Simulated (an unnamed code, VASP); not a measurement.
One calculation of Ag3B4, two programs

File INCAR:

```
SYSTEM = Ag3B4
PREC = Accurate
ENCUT = 600
EDIFF = 1E-7
ISMEAR = 0
SIGMA = 0.1
LREAL = .FALSE.
LASPH = .TRUE.
NELM = 80
ALGO = Normal
ISIF = 3
LWAVE = .FALSE.
LCHARG = .FALSE.
GGA = PE
IBRION = 2
NSW = 90
EDIFFG = -0.04
```

File KPOINTS:

```
Automatic mesh
0
G
  6 6 4
  0 0 0
```

Contents of POSCAR:

```
Ag3B4
1.0
    4.2688662400      0.0000000000      0.0000000000
   -2.1344331200      3.6969466100      0.0000000000
    0.0000000000      0.0000000000      5.9306396700
Ag B
3 4
Direct
    0.0000000000      0.0000000000      0.0000000000
    0.3333333300      0.6666666700      0.1327233700
    0.6666666700      0.3333333300      0.8672766300
    0.5000000000      0.0000000000      0.5000000000
    0.0000000000      0.5000000000      0.5000000000
    0.5000000000      0.5000000000      0.5000000000
    0.0000000000      0.0000000000      0.5000000000
```

Input for the unnamed code:

```yaml
crystal:
  lattice:
    - [4.26886624, 0.0, 0.0]
    - [-2.13443312, 3.69694661, 0.0]
    - [0.0, 0.0, 5.93063967]
  atoms:
    - { symbol: Ag, position: [0.0, 0.0, 0.0] }
    - { symbol: Ag, position: [0.33333333, 0.66666667, 0.13272337] }
    - { symbol: Ag, position: [0.66666667, 0.33333333, 0.86727663] }
    - { symbol: B, position: [0.5, 0.0, 0.5] }
    - { symbol: B, position: [0.0, 0.5, 0.5] }
    - { symbol: B, position: [0.5, 0.5, 0.5] }
    - { symbol: B, position: [0.0, 0.0, 0.5] }
basis:
  ecutwfc: 420
kpoints:
  mp_grid: { grid: [6, 6, 4] }
hamiltonian:
  xc: pbe
scf:
  occupations: { method: gaussian, width: 0.1 }
  lower_state_search: "off"
output:
  forces: true
  stress: true
  eigenvalues: true
relax:
  adjacent_minimum: "off"
  f_tol: 0.04
  max_steps: 70
  cell: { stress_tol: 0.4 }
```

Alike in both runs: task relaxation of cell and atoms; functional PBE; k mesh 6 × 6 × 4; occupations gaussian, width 0.1 eV; no spin polarisation.

```csv
,VASP,unnamed code
version,VASP 6.6.1,unnamed code
potentials or method,"VASP PAW PBE potentials, release 64 (Ag, B)","scalar-relativistic, plane waves, PAW"
plane-wave cutoff (eV),600,420
valence electrons in the cell,45,69
```

|  | VASP | unnamed code | unnamed code less VASP |
| --- | --- | --- | --- |
| gap on the k mesh at the Fermi level, each at its own relaxed structure (eV) | none | none | - |
| relaxed volume (Å³/atom) | 13.56 | 14.39 | +0.827 |
| relaxed length of the cell vector where the two differ most in proportion (Å) | 9.339 | 10.079 | +0.7405 |

A gap of «none» marks a metal or a gap that the smearing closes. One of these differences is far larger than is usual between the two programs; its cause wasn't traced. VASP's potentials hold 45 valence electrons a cell and the unnamed code's 69, so a difference there can come from the potentials and not from the codes.

How long it took:

|  | unnamed code | VASP |
| --- | --- | --- |
| wall time | 103 s | not given |
| run on | 1 thread | 1 core |
| processor | Arm Neoverse V2 | Intel Xeon Platinum 8259CL (Skylake/Cascade Lake) |
| launch command | `dft run input.yaml --threads 1 --pin off --max-ram 2560MiB --backend cpu --events-out ev --progress --plain --runs-dir out` | `mpirun -np 1 vasp_std > vasp.out` |

Each time is that of a single run on a shared host, so it is rough. The unnamed code's time covers its whole relaxation, of 23 steps. The unnamed code was a development build.
